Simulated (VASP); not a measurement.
# SnTePbSe (an interface model) in VASP: single point with PBE

Aim: the single point of SnTePbSe (an interface model) with PBE.

All numbers are computed with VASP 6.6.1; they aren't measurements. Logs are shortened: lines on timing, memory, paths and dates and some standing lists are left out, and cuts for length are marked.

### Step 1. The cell of the first run

The cell holds layers of an interface, 16 atoms: a = 4.465 Å, b = 4.465 Å, c = 25.133 Å, α = 90.00°, β = 90.00°, γ = 90.00°.

### Step 2. Single point, PBE

Contents of INCAR:

```
ALGO     = Normal         # electronic algorithm
EDIFF    = 1E-6           # SCF threshold, eV
ENCUT    = 400            # plane-wave cutoff, eV
GGA      = PE             # functional
GGA_COMPAT= False        
ISIF     = 2              # what is computed and relaxed
ISMEAR   = 0              # smearing method
LASPH    = True           # aspherical terms in the spheres
LCHARG   = False          # write CHGCAR
LREAL    = False          # projectors in reciprocal space
LWAVE    = False          # write WAVECAR
NBANDS   = 94             # bands
NELM     = 120            # most SCF steps
PREC     = Accurate       # precision mode
SIGMA    = 0.03           # smearing width, eV
```

Contents of KPOINTS:

```
k-points
0
Gamma
  6 6 1
```

Contents of POSCAR:

```
SnTePbSe
1.0
    4.4649196195      0.0000000000      0.0000000000
    0.0000000000      4.4649196195      0.0000000000
    0.0000000000      0.0000000000     25.1326853338
Pb Se Sn Te
4 4 4 4
Direct
    0.0000000000      0.0000000000      0.0026320703
    0.5000000000      0.5000000000      0.1240686734
    0.0000000000      1.0000000000      0.2459121844
    0.5000000000      0.5000000000      0.3673487875
    0.5000000000      0.5000000000     -0.0019481235
    0.0000000000      1.0000000000      0.1251969802
    0.5000000000      0.5000000000      0.2447838776
    0.0000000000      1.0000000000      0.3719289812
    0.0000000000      1.0000000000      0.4890933144
    0.5000000000      0.5000000000      0.6238984842
    0.0000000000      1.0000000000      0.7460823736
    0.5000000000      0.5000000000      0.8808875433
    0.5000000000      0.5000000000      0.4955889923
    0.0000000000      1.0000000000      0.6207886118
    0.5000000000      0.5000000000      0.7491922459
    0.0000000000      1.0000000000      0.8743918655
```

Potentials or basis: VASP PAW PBE potentials, release 64 (Pb_d, Se, Sn_d, Te).

Started as:

```
> cat potpaw_PBE.64/Pb_d/POTCAR potpaw_PBE.64/Se/POTCAR potpaw_PBE.64/Sn_d/POTCAR potpaw_PBE.64/Te/POTCAR > POTCAR
> mpirun -np 1 vasp_std > vasp.out
```

OUTCAR:

```text
EDIFF = 1E-6
   ENCUT = 400
   GGA = PE
   ISIF = 2
   ISMEAR = 0
   LASPH = True
   LREAL = False
   NELM = 120
   PREC = Accurate

 ion  position               nearest neighbor table
   1  0.000  0.000  0.003-   6 3.08   5 3.16   5 3.16   5 3.16   5 3.16  16 3.22
   2  0.500  0.500  0.124-   7 3.03   6 3.16   6 3.16   6 3.16   6 3.16   5 3.17
   3  0.000  0.000  0.246-   6 3.03   7 3.16   7 3.16   7 3.16   7 3.16   8 3.17
   4  0.500  0.500  0.367-   7 3.08   8 3.16   8 3.16   8 3.16   8 3.16  13 3.22
   5  0.500  0.500  0.998-  12 2.94   1 3.16   1 3.16   1 3.16   1 3.16   2 3.17
   6  0.000  0.000  0.125-   3 3.03   1 3.08   2 3.16   2 3.16   2 3.16   2 3.16
[... 8 lines left out ...]
  15  0.500  0.500  0.749-  10 3.15  11 3.16  11 3.16  11 3.16  11 3.16  12 3.31
  16  0.000  0.000  0.874-  12 3.16  12 3.16  12 3.16  12 3.16   1 3.22  11 3.22

  LATTYP: Found a simple tetragonal cell.
 ALAT       =     4.4649196195
 C/A-ratio  =     5.6289222373

  Lattice vectors:

 A1 = (   4.4649196195,   0.0000000000,   0.0000000000)
 A2 = (   0.0000000000,   4.4649196195,   0.0000000000)
 A3 = (   0.0000000000,   0.0000000000,  25.1326853338)

Analysis of symmetry for initial positions (statically):
=====================================================================
 Subroutine PRICEL returns:
 Original cell was already a primitive cell.

 Routine SETGRP: Setting up the symmetry group for a
 simple tetragonal supercell.

 Subroutine GETGRP returns: Found 16 space group operations
 (whereof  8 operations were pure point group operations)
 out of a pool of 16 trial point group operations.

The static configuration has the point symmetry C_4v.
 The point group associated with its full space group is D_4h.

Analysis of symmetry for dynamics (positions and initial velocities):
=====================================================================
 Subroutine PRICEL returns:
 Original cell was already a primitive cell.

 Routine SETGRP: Setting up the symmetry group for a
 simple tetragonal supercell.

 Subroutine GETGRP returns: Found 16 space group operations
 (whereof  8 operations were pure point group operations)
 out of a pool of 16 trial point group operations.

The dynamic configuration has the point symmetry C_4v.
 The point group associated with its full space group is D_4h.

 Subroutine INISYM returns: Found 16 space group operations
 (whereof  8 operations are pure point group operations),
 and found     1 'primitive' translations
[... 112 lines left out ...]
   IBRION =     -1    ionic relax: 0-MD 1-quasi-New 2-CG
   NFREE  =      0    steps in history (QN), initial steepest desc. (CG)
   ISIF   =      2    stress and relaxation
   ISYM   =      2    0-nonsym 1-usesym 2-fastsym
   POTIM  = 0.5000    time-step for ionic-motion
   TEBEG  =    0.0;   TEEND  =   0.0 temperature during run
   PSTRESS=    0.0 pullay stress
   NELECT =     160.0000    total number of electrons
   NUPDOWN=      -1.0000    fix difference up-down
   EMIN   =  10.00;   EMAX   =-10.00  energy-range for DOS
   EFERMI =   0.00;   METHOD = LEGACY
   ISMEAR =     0;   SIGMA  =   0.03  broadening in eV -4-tet -1-fermi 0-gaus
   EFERMI_NEDOS =   21; number of points for ismear=-14 and -15
   IALGO  =     38    algorithm
   IMIX   =      4    mixing-type and parameters
     AMIX     =   0.40;   BMIX     =  1.00
     AMIX_MAG =   1.60;   BMIX_MAG =  1.00
  volume/ion in A,a.u.               =      31.31       211.32
  Fermi-wavevector in a.u.,A,eV,Ry     =   1.118990  2.114584 17.036372  1.252138
  Thomas-Fermi vector in A             =   2.255625
   LORBIT       =      0    0 simple, 1 ext, 2 COOP (PROOUT), +10 PAW based schemes
   GGA     = PE    functional components
   LHFCALC =     F    Hartree Fock is set to
   AEXX    =    0.0000 exact exchange contribution
   IVDW    =     0    specifies the selected vdW correction
   LEPSILON=     F    determine dielectric tensor
   LRPA    =     F    only Hartree local field effects (RPA)
 non-spin polarized calculation
 Gauss-broadening in eV      SIGMA  =   0.03
  energy-cutoff  :      400.00
  volume of cell :      501.03
 maximum number of plane-waves:      9138
 NGX is ok and might be reduce to    30
   NGX = 15   NGY = 15   NGZ = 81

 number of electron     159.9999939 magnetization

 Free energy of the ion-electron system (eV)
  ---------------------------------------------------
  ext. energy  EPLUGINS =         0.00000000
  ---------------------------------------------------
  free energy    TOTEN  =       -62.90241537 eV

  energy without entropy =      -62.90241136  energy(sigma->0) =      -62.90241337

 E-fermi :   5.6901     XC(G=0):  -9.3160

 val. band max:        5.6116193624   @ k =   0.5000   0.0000   0.0000
 cond. band min:       5.7685827016   @ k =   0.5000   0.0000   0.0000
 fundamental gap:      0.1569633392
 Fermi energy:         5.6901006879

 k-point     1 :       0.0000    0.0000    0.0000
  band No.  band energies     occupation
      1     -16.0640      2.00000
      2     -16.0639      2.00000
      3     -16.0466      2.00000
      4     -16.0466      2.00000
      5     -16.0461      2.00000
      6     -16.0460      2.00000
[... 939 lines left out ...]
     91       9.1835      0.00000
     92       9.1835      0.00000
 [bands above 92 left out]

------------------------ aborting loop because EDIFF is reached ----------------------------------------

  FORCE on cell =-STRESS in cart. coord.  units (eV):
  Direction    XX          YY          ZZ          XY          YZ          ZX
  --------------------------------------------------------------------------------------
  -------------------------------------------------------------------------------------
  Total       -0.6671948     -0.6671948      2.3299199      0.0000000      0.0000000      0.0000000
  in kB       -2.1335217     -2.1335217      7.4504994      0.0000000      0.0000000      0.0000000
  external PRESSURE =       1.0611520 kB  Pullay stress =       0.0000000 kB

 VOLUME and BASIS-vectors are now :
 -----------------------------------------------------------------------------
  energy-cutoff  :      400.00
  volume of cell :      501.03
      direct lattice vectors                 reciprocal lattice vectors
     4.464919619  0.000000000  0.000000000     0.223968198  0.000000000  0.000000000
     0.000000000  4.464919619  0.000000000     0.000000000  0.223968198  0.000000000
     0.000000000  0.000000000 25.132685334     0.000000000  0.000000000  0.039788824

 POSITION                                       TOTAL-FORCE (eV/Angst)
 -----------------------------------------------------------------------------------
      0.00000      0.00000      0.06615        -0.000000     -0.000000     -0.000144
      2.23246      2.23246      3.11818        -0.000000     -0.000000     -0.001920
      0.00000      0.00000      6.18043        -0.000000     -0.000000      0.001920
      2.23246      2.23246      9.23246        -0.000000      0.000000      0.000144
      2.23246      2.23246     25.08372        -0.000000     -0.000000      0.003981
      0.00000      0.00000      3.14654        -0.000000      0.000000     -0.000368
[... 8 lines left out ...]
      2.23246      2.23246     18.82921        -0.000000     -0.000000      0.002999
      0.00000      0.00000     21.97582        -0.000000     -0.000000     -0.000114
 -----------------------------------------------------------------------------------
    total drift:                                0.000000      0.000000      0.000248

  FREE ENERGIE OF THE ION-ELECTRON SYSTEM (eV)
  ---------------------------------------------------
  free  energy   TOTEN  =       -62.9024153724 eV

  energy  without entropy=      -62.9024113644  energy(sigma->0) =      -62.90241337
```

stdout:

```text
POSCAR found type information on POSCAR PbSeSnTe
 POSCAR found :  4 types and      16 ions
 scaLAPACK will be used
 LDA part: xc-table for (Slater+PW92), standard interpolation
 POSCAR, INCAR and KPOINTS ok, starting setup
 FFT: planning ... GRIDC
 FFT: planning ... GRID_SOFT
 FFT: planning ... GRID
 WAVECAR not read
 entering main loop
```

Run time: 5.7 min. Hardware: 1 thread of AMD EPYC 7R13 (Zen 3), shared host; peak memory 0.52 GiB.

What came out:

| Item | Value |
| --- | --- |
| Free energy | -62.9024 eV |
| Pressure | 0.1 GPa |
| Largest force | 0.006 eV/Å |
| Band gap on the k mesh | 0.16 eV |

Forces in eV/Å, atoms in the order of the input:
```
Pb   0.000  0.000  0.000
Pb   0.000  0.000 -0.002
Pb   0.000  0.000  0.002
Pb   0.000  0.000  0.000
Se   0.000  0.000  0.004
Se   0.000  0.000  0.000
Se   0.000  0.000  0.000
Se   0.000  0.000 -0.004
Sn   0.000  0.000  0.006
Sn   0.000  0.000 -0.002
Sn   0.000  0.000  0.002
Sn   0.000  0.000 -0.006
Te   0.000  0.000  0.000
Te   0.000  0.000 -0.003
Te   0.000  0.000  0.003
Te   0.000  0.000  0.000
```

Stress tensor (GPa, compression positive):
```
-0.21  0.00  0.00
 0.00 -0.21  0.00
 0.00  0.00  0.75
```

Levels at points of the mesh, in eV from the valence-band top:
| k point | band 78 | band 79 | band 80 | band 81 | band 82 | band 83 |
| --- | --- | --- | --- | --- | --- | --- |
| (0.00, 0.00, 0.00) | -1.72 | -1.04 | -1.00 | 1.79 | 1.92 | 1.99 |
| (0.50, 0.00, 0.00) | -0.44 | 0.00 | 0.00 | 0.16 | 0.16 | 0.62 |
| (0.50, 0.50, 0.00) | -2.35 | -0.82 | -0.82 | 1.30 | 1.30 | 2.80 |

Caveat: spin-orbit coupling is left out, which moves the levels of the heavy elements.
